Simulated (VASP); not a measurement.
Input of a VASP 6.6.1 run:

The input INCAR:

```
  PREC = Accurate
  ENCUT = 520
  EDIFF = 1E-6
  ISMEAR = -1
  SIGMA = 0.08
  LREAL = False
  LASPH = True
  NELM = 100
  ALGO = Normal
  ISIF = 2
  LWAVE = False
  LCHARG = False
  GGA = PE
  NBANDS = 10
```

The input KPOINTS:

```
Automatic mesh
0
Gamma
  14 14 14
```

Contents of POSCAR:

```
I
1.0
    0.0000000000      2.6515966044      2.6515966044
    2.6515966044      0.0000000000      2.6515966044
    2.6515966044      2.6515966044      0.0000000000
I
1
Direct
    0.0000000000      0.0000000000      0.0000000000
```

Potentials or basis: VASP PAW PBE potentials, release 64 (I).

Run with:

```console
$ cat potpaw_PBE.64/I/POTCAR > POTCAR
$ mpirun -np 1 vasp_std > vasp.out
```

(1) Predict the pressure.

## Answers

(1) -1.2 GPa.

Caveat: an odd number of electrons without spin polarisation forces a metal; a magnetic or distorted state may lie lower.

Run time: the PBE single point behind this needed 19 s of wall time on one MPI rank of Intel Xeon Platinum 8375C (Ice Lake). The host was shared with other jobs, which can slow a run.
